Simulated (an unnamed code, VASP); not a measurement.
Two plane-wave programs on NiO

Contents of INCAR:

```
PREC = Accurate
ENCUT = 600
EDIFF = 1E-7
ISMEAR = 0
SIGMA = 0.1
LREAL = F
LASPH = T
NELM = 200
ALGO = Normal
ISIF = 3
LWAVE = F
LCHARG = F
ISPIN = 2
MAGMOM = 1.6 1.6 1.6 1.6 0.32 0.32 0.32 0.32
LORBIT = 11
LMAXMIX = 4
GGA = PE
IBRION = 2
NSW = 80
EDIFFG = -0.015
GGA_COMPAT = F
NELMIN = 4
```

File KPOINTS:

```
Automatic mesh
0
Gamma
  8 8 8
```

The input POSCAR:

```
NiO
1.0
    4.2163272433      0.0000000000      0.0000000000
    0.0000000000     -4.2163272433      0.0000000000
    0.0000000000      0.0000000000     -4.2163272433
Ni O
4 4
Direct
    0.0000000000      1.0000000000      1.0000000000
    0.5000000000      0.5000000000      1.0000000000
    0.5000000000      1.0000000000      0.5000000000
    0.0000000000      0.5000000000      0.5000000000
    0.5000000000      0.0000000000      0.0000000000
    0.0000000000      0.5000000000      0.0000000000
    0.0000000000      0.0000000000      0.5000000000
    0.5000000000      0.5000000000      0.5000000000
```

Input for the unnamed code:

```yaml
crystal:
  lattice:
    - [4.2163272433, 0.0, 0.0]
    - [0.0, -4.2163272433, 0.0]
    - [0.0, 0.0, -4.2163272433]
  atoms:
    - { symbol: Ni, position: [0.0, 1.0, 1.0], spin: 1.6 }
    - { symbol: Ni, position: [0.5, 0.5, 1.0], spin: 1.6 }
    - { symbol: Ni, position: [0.5, 1.0, 0.5], spin: 1.6 }
    - { symbol: Ni, position: [0.0, 0.5, 0.5], spin: 1.6 }
    - { symbol: O, position: [0.5, 0.0, 0.0], spin: 0.32 }
    - { symbol: O, position: [0.0, 0.5, 0.0], spin: 0.32 }
    - { symbol: O, position: [0.0, 0.0, 0.5], spin: 0.32 }
    - { symbol: O, position: [0.5, 0.5, 0.5], spin: 0.32 }
basis:
  ecutwfc: 420
kpoints:
  mp_grid: { grid: [8, 8, 8] }
hamiltonian:
  xc: pbe
scf:
  occupations: { method: gaussian, width: 0.1 }
output:
  forces: true
  stress: true
  eigenvalues: true
  populations: true
magnetization:
  spin_polarized: true
relax:
  adjacent_minimum: "off"
  f_tol: 0.015
  max_steps: 60
  cell: { stress_tol: 0.15 }
```

Alike in both runs: task relaxation of cell and atoms; functional PBE; k mesh 8 × 8 × 8; occupations gaussian, width 0.1 eV; collinear spin.

```csv
,VASP,unnamed code
version,VASP 6.6.1,unnamed code
potentials or method,"VASP PAW PBE potentials, release 64 (Ni, O)","scalar-relativistic, plane waves, PAW"
plane-wave cutoff (eV),600,420
valence electrons in the cell,64,96
```

VASP gave:

* gap on the k mesh at the Fermi level, each at its own relaxed structure (eV): none
* net moment per atom (μB): 0.89
* size of the moment on the site where the two differ most (μB): 0.28
* relaxed volume (Å³/atom): 9.34
* relaxed length of the cell vector where the two differ most in proportion (Å): 4.212

Q: Estimate the unnamed code's values.

A: gap on the k mesh at the Fermi level, each at its own relaxed structure (eV): none; net moment per atom (μB): 0.91; size of the moment on the site where the two differ most (μB): 0.30; relaxed volume (Å³/atom): 9.38; relaxed length of the cell vector where the two differ most in proportion (Å): 4.217.

Site moments also hang on the region over which each program counts them. A gap of «none» marks a metal or a gap that the smearing closes. VASP's potentials hold 64 valence electrons a cell and the unnamed code's 96, so a difference there can come from the potentials and not from the codes.

Wall times: PBE cell relaxation in the unnamed code, 45 s on one thread of Intel Xeon 6975P-C (Granite Rapids). Each time covers all that its run computed. The hosts were shared, so the times are rough. The unnamed code was a development build.
